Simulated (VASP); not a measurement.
# GaSb (F-43m) in VASP: single point with LDA

Aim: the single point of GaSb with LDA.

Program: VASP 6.6.1. These are calculated values, not measurements. Logs are shortened: lines on timing, memory, paths and dates and some standing lists are left out, and cuts for length are marked.

### 1 The cell of the first run

It takes space group F-43m (No. 216, cubic). Conventional cell: a = 6.049 Å, b = 6.049 Å, c = 6.049 Å, α = 90.00°, β = 90.00°, γ = 90.00°. Ga (site symmetry -43m) has 4 Sb at 2.62 Å within 3.5 Å. Sb (site symmetry -43m) has 4 Ga at 2.62 Å within 3.5 Å.

### 2 Single point, LDA

Contents of POSCAR:

```
GaSb
1.0
    0.0000000000      3.0243850771      3.0243850771
    3.0243850771      0.0000000000      3.0243850771
    3.0243850771      3.0243850771      0.0000000000
Ga Sb
1 1
Direct
    0.0000000000      0.0000000000      0.0000000000
    0.2500000000      0.2500000000      0.2500000000
```

Contents of INCAR.step1:

```
SYSTEM = GaSb
ALGO = Normal
EDIFF = 1E-6
ENCUT = 400
GGA_COMPAT = .FALSE.
ISIF = 2
ISMEAR = 0
LASPH = .TRUE.
LCHARG = .TRUE.
LORBIT = 11
LREAL = .FALSE.
LWAVE = .FALSE.
NBANDS = 16
NEDOS = 2001
NELM = 120
PREC = Accurate
SIGMA = 0.1
```

Contents of KPOINTS.step1:

```
k-points
0
G
  12 12 12
  0 0 0
```

Contents of INCAR.step2:

```
SYSTEM = GaSb
ALGO = Normal
EDIFF = 1E-6
ENCUT = 400
GGA_COMPAT = .FALSE.
ICHARG = 11
ISIF = 2
ISMEAR = -5
LASPH = .TRUE.
LCHARG = .FALSE.
LORBIT = 11
LREAL = .FALSE.
LWAVE = .FALSE.
NEDOS = 2001
NELM = 120
PREC = Accurate
SIGMA = 0.1
```

Contents of KPOINTS.step2:

```
k-points
0
G
  18 18 18
  0 0 0
```

Potentials or basis: VASP PAW LDA potentials, release 64 (Ga_d, Sb).

On the command line:

```sh
$ cat potpaw_LDA.64/Ga_d/POTCAR potpaw_LDA.64/Sb/POTCAR > POTCAR
$ cp INCAR.step1 INCAR
$ cp KPOINTS.step1 KPOINTS
$ mpirun -np 1 vasp_std > vasp.out
$ cp INCAR.step2 INCAR
$ cp KPOINTS.step2 KPOINTS
$ mpirun -np 1 vasp_std > vasp.out
```

OUTCAR:

```text
SYSTEM = GaSb
   EDIFF = 1E-6
   ENCUT = 400
   ICHARG = 11
   ISIF = 2
   ISMEAR = -5
   LASPH = .TRUE.
   LORBIT = 11
   LREAL = .FALSE.
   NELM = 120
   PREC = Accurate

 ion  position               nearest neighbor table
   1  0.000  0.000  0.000-   2 2.62   2 2.62   2 2.62   2 2.62
   2  0.250  0.250  0.250-   1 2.62   1 2.62   1 2.62   1 2.62

  LATTYP: Found a face centered cubic cell.
 ALAT       =     6.0487701542

  Lattice vectors:

 A1 = (   0.0000000000,   3.0243850771,   3.0243850771)
 A2 = (   3.0243850771,   0.0000000000,   3.0243850771)
 A3 = (   3.0243850771,   3.0243850771,   0.0000000000)

Analysis of symmetry for initial positions (statically):
=====================================================================
 Subroutine PRICEL returns:
 Original cell was already a primitive cell.

 Routine SETGRP: Setting up the symmetry group for a
 face centered cubic supercell.

 Subroutine GETGRP returns: Found 24 space group operations
 (whereof 24 operations were pure point group operations)
 out of a pool of 48 trial point group operations.

The static configuration has the point symmetry T_d .

Analysis of symmetry for dynamics (positions and initial velocities):
=====================================================================
 Subroutine PRICEL returns:
 Original cell was already a primitive cell.

 Routine SETGRP: Setting up the symmetry group for a
 face centered cubic supercell.

 Subroutine GETGRP returns: Found 24 space group operations
 (whereof 24 operations were pure point group operations)
 out of a pool of 48 trial point group operations.

The dynamic configuration has the point symmetry T_d .

 Subroutine INISYM returns: Found 24 space group operations
 (whereof 24 operations are pure point group operations),
 and found     1 'primitive' translations

----------------------------------------------------------------------------------------

                                     Primitive cell

  volume of cell :      55.3275

  direct lattice vectors                    reciprocal lattice vectors
     0.000000000  3.024385077  3.024385077    -0.165322863  0.165322863  0.165322863
     3.024385077  0.000000000  3.024385077     0.165322863 -0.165322863  0.165322863
     3.024385077  3.024385077  0.000000000     0.165322863  0.165322863 -0.165322863

  length of vectors
     4.277126394  4.277126394  4.277126394     0.286347599  0.286347599  0.286347599

  position of ions in fractional coordinates (direct lattice)
     0.000000000  0.000000000  0.000000000
     0.250000000  0.250000000  0.250000000

  ion indices of the primitive-cell ions
   primitive index   ion index
                 1           1
                 2           2

----------------------------------------------------------------------------------------

 KPOINTS: k-points

Automatic generation of k-mesh.
 Grid dimensions read from file:
 generate k-points for:   18   18   18

 Generating k-lattice:

  Cartesian coordinates                     Fractional coordinates (reciprocal lattice)
    -0.009184604  0.009184604  0.009184604     0.055555556  0.000000000  0.000000000
     0.009184604 -0.009184604  0.009184604     0.000000000  0.055555556  0.000000000
     0.009184604  0.009184604 -0.009184604     0.000000000  0.000000000  0.055555556

  Length of vectors
     0.015908200  0.015908200  0.015908200

  Shift w.r.t. Gamma in fractional coordinates (k-lattice)
     0.000000000  0.000000000  0.000000000

 TETIRR: Found    806 inequivalent tetrahedra from    34992

 Subroutine IBZKPT returns following result:
 ===========================================

 Found    195 irreducible k-points:

 Following reciprocal coordinates:
            Coordinates               Weight
  0.000000  0.000000  0.000000      1.000000
  0.055556  0.000000  0.000000      8.000000
  0.111111  0.000000  0.000000      8.000000
  0.166667  0.000000  0.000000      8.000000
  0.222222  0.000000  0.000000      8.000000
  0.277778  0.000000  0.000000      8.000000
[... 16 lines left out ...]
 -0.277778  0.055556  0.000000     24.000000
 -0.222222  0.055556  0.000000     24.000000
 [... further k-points ...]
   k-points           NKPTS =    195   k-points in BZ     NKDIM =    195   number of bands    NBANDS=     13
   number of dos      NEDOS =   2001   number of ions     NIONS =      2
   total plane-waves  NPLWV =  21952
   dimension x,y,z NGX =    28 NGY =   28 NGZ =   28
   dimension x,y,z NGXF=    56 NGYF=   56 NGZF=   56
   ions per type =               1   1
   NGX,Y,Z   is equivalent  to a cutoff of  10.88, 10.88, 10.88 a.u.
   NGXF,Y,Z  is equivalent  to a cutoff of  21.77, 21.77, 21.77 a.u.
 SYSTEM =  GaSb
   PREC   = accura    normal or accurate (medium, high low for compatibility)
   ISTART =      0    job   : 0-new  1-cont  2-samecut
   ICHARG =     11    charge: 1-file 2-atom 10-const
   ISPIN  =      1    spin polarized calculation?
   LNONCOLLINEAR =      F non collinear calculations
   LSORBIT =      F    spin-orbit coupling
   LASPH  =      T    aspherical Exc in radial PAW
   ENCUT  =  400.0 eV  29.40 Ry    5.42 a.u.   6.97  6.97  6.97*2*pi/ulx,y,z
   NELM   =    120;   NELMIN=  2; NELMDL=  0     # of ELM steps
   EDIFF  = 0.1E-05   stopping-criterion for ELM
   LREAL  =      F    real-space projection
   EDIFFG = 0.1E-04   stopping-criterion for IOM
   NSW    =      0    number of steps for IOM
   IBRION =     -1    ionic relax: 0-MD 1-quasi-New 2-CG
   NFREE  =      0    steps in history (QN), initial steepest desc. (CG)
   ISIF   =      2    stress and relaxation
   ISYM   =      2    0-nonsym 1-usesym 2-fastsym
   POTIM  = 0.5000    time-step for ionic-motion
   TEBEG  =    0.0;   TEEND  =   0.0 temperature during run
   PSTRESS=    0.0 pullay stress
   NELECT =      18.0000    total number of electrons
   NUPDOWN=      -1.0000    fix difference up-down
   EMIN   =  10.00;   EMAX   =-10.00  energy-range for DOS
   EFERMI =   0.00;   METHOD = LEGACY
   ISMEAR =    -5;   SIGMA  =   0.10  broadening in eV -4-tet -1-fermi 0-gaus
   EFERMI_NEDOS =   21; number of points for ismear=-14 and -15
   IALGO  =     38    algorithm
   IMIX   =      4    mixing-type and parameters
     AMIX     =   0.40;   BMIX     =  1.00
     AMIX_MAG =   1.60;   BMIX_MAG =  1.00
  volume/ion in A,a.u.               =      27.66       186.68
  Fermi-wavevector in a.u.,A,eV,Ry     =   1.125949  2.127734 17.248927  1.267760
  Thomas-Fermi vector in A             =   2.262628
   LORBIT       =     11    0 simple, 1 ext, 2 COOP (PROOUT), +10 PAW based schemes
   GGA     = CA    functional components
   LHFCALC =     F    Hartree Fock is set to
   AEXX    =    0.0000 exact exchange contribution
   IVDW    =     0    specifies the selected vdW correction
   LEPSILON=     F    determine dielectric tensor
   LRPA    =     F    only Hartree local field effects (RPA)
 non-spin polarized calculation
 Fermi weights with tetrahedron method with Bloechl corrections
  energy-cutoff  :      400.00
  volume of cell :       55.33
 maximum number of plane-waves:      1019

 number of electron      17.9999999 magnetization

 Free energy of the ion-electron system (eV)
  ---------------------------------------------------
  ext. energy  EPLUGINS =         0.00000000
  ---------------------------------------------------
  free energy    TOTEN  =        -8.67520588 eV

  energy without entropy =       -8.67520588  energy(sigma->0) =       -8.67520588

 E-fermi :   5.0477     XC(G=0):  -9.5446

 val. band max:        5.0349785389   @ k =   0.0000   0.0000   0.0000
 cond. band min:       5.1563582853   @ k =   0.0000   0.0000   0.0000
 fundamental gap:      0.1213797464
 Fermi energy:         5.0476702172

 k-point     1 :       0.0000    0.0000    0.0000
  band No.  band energies     occupation
      1     -10.1766      2.00000
      2     -10.1766      2.00000
      3     -10.1766      2.00000
      4     -10.1208      2.00000
      5     -10.1208      2.00000
      6      -6.7225      2.00000
      7       5.0350      2.00000
      8       5.0350      2.00000
      9       5.0350      2.00000
     10       5.1564      0.00000
     11       7.7775      0.00000
     12       7.7775      0.00000
     13       7.7775      0.00000

 k-point     2 :       0.0556    0.0000    0.0000
  band No.  band energies     occupation
      1     -10.1776      2.00000
      2     -10.1762      2.00000
      3     -10.1762      2.00000
      4     -10.1208      2.00000
      5     -10.1208      2.00000
      6      -6.6893      2.00000
      7       4.2008      2.00000
      8       4.9737      2.00000
      9       4.9737      2.00000
     10       5.7834      0.00000
     11       7.8601      0.00000
     12       7.8601      0.00000
     13       7.8846      0.00000

 k-point     3 :       0.1111    0.0000    0.0000
  band No.  band energies     occupation
      1     -10.1805      2.00000
      2     -10.1750      2.00000
      3     -10.1750      2.00000
      4     -10.1211      2.00000
      5     -10.1211      2.00000
      6      -6.5906      2.00000
      7       3.2398      2.00000
      8       4.8151      2.00000
      9       4.8151      2.00000
     10       6.0818      0.00000
     11       8.0732      0.00000
     12       8.0732      0.00000
     13       8.3019      0.00000
[... 305 lines left out ...]
 k-point    23 :      -0.2778    0.0556    0.0000
  band No.  band energies     occupation
      1     -10.1979      2.00000
      2     -10.1685      2.00000
      3     -10.1675      2.00000
      4     -10.1221      2.00000
      5     -10.1209      2.00000
      6      -5.8161      2.00000
      7       0.2041      2.00000
      8       3.6749      2.00000
      9       4.2569      2.00000
     10       6.0080      0.00000
     11       8.6510      0.00000
     12       8.8645      0.00000
     13      10.8179      0.00000

 k-point    24 :      -0.2222    0.0556    0.0000
  band No.  band energies     occupation
      1     -10.1927      2.00000
      2     -10.1707      2.00000
      3     -10.1695      2.00000
      4     -10.1221      2.00000
      5     -10.1210      2.00000
      6      -6.0965      2.00000
      7       1.0275      2.00000
      8       3.8519      2.00000
      9       4.4664      2.00000
     10       6.1533      0.00000
     11       8.4879      0.00000
     12       8.7505      0.00000
     13      10.0992      0.00000

 [... further k-points ...]

------------------------ aborting loop because EDIFF is reached ----------------------------------------

  FORCE on cell =-STRESS in cart. coord.  units (eV):
  Direction    XX          YY          ZZ          XY          YZ          ZX
  --------------------------------------------------------------------------------------
  -------------------------------------------------------------------------------------
  Total        0.0210782      0.0210782      0.0210782      0.0000000      0.0000000     -0.0000000
  in kB        0.6103835      0.6103835      0.6103835      0.0000000      0.0000000     -0.0000000
  external PRESSURE =       0.6103835 kB  Pullay stress =       0.0000000 kB

 VOLUME and BASIS-vectors are now :
 -----------------------------------------------------------------------------
  energy-cutoff  :      400.00
  volume of cell :       55.33
      direct lattice vectors                 reciprocal lattice vectors
     0.000000000  3.024385077  3.024385077    -0.165322863  0.165322863  0.165322863
     3.024385077  0.000000000  3.024385077     0.165322863 -0.165322863  0.165322863
     3.024385077  3.024385077  0.000000000     0.165322863  0.165322863 -0.165322863

 POSITION                                       TOTAL-FORCE (eV/Angst)
 -----------------------------------------------------------------------------------
      0.00000      0.00000      0.00000         0.000000      0.000000      0.000000
      1.51219      1.51219      1.51219        -0.000000     -0.000000     -0.000000
 -----------------------------------------------------------------------------------
    total drift:                                0.000001      0.000001      0.000001

  FREE ENERGIE OF THE ION-ELECTRON SYSTEM (eV)
  ---------------------------------------------------
  free  energy   TOTEN  =        -8.6752058762 eV

  energy  without entropy=       -8.6752058762  energy(sigma->0) =       -8.67520588

 total charge

# of ion       s       p       d       tot
------------------------------------------
    1        0.921   0.800   9.966  11.687
    2        1.136   1.364   0.032   2.532
--------------------------------------------------
tot          2.057   2.164   9.998  14.219
```

Wall time 93 s (1 thread of AMD EPYC 7R43 (Zen 3), shared host); peak memory 0.18 GiB.

What came out:

| Item | Value |
| --- | --- |
| Valence electrons inside the program's atomic spheres | Ga 11.69; Sb 2.53 |

Caveat: spin-orbit coupling is left out, which moves the levels of the heavy elements.
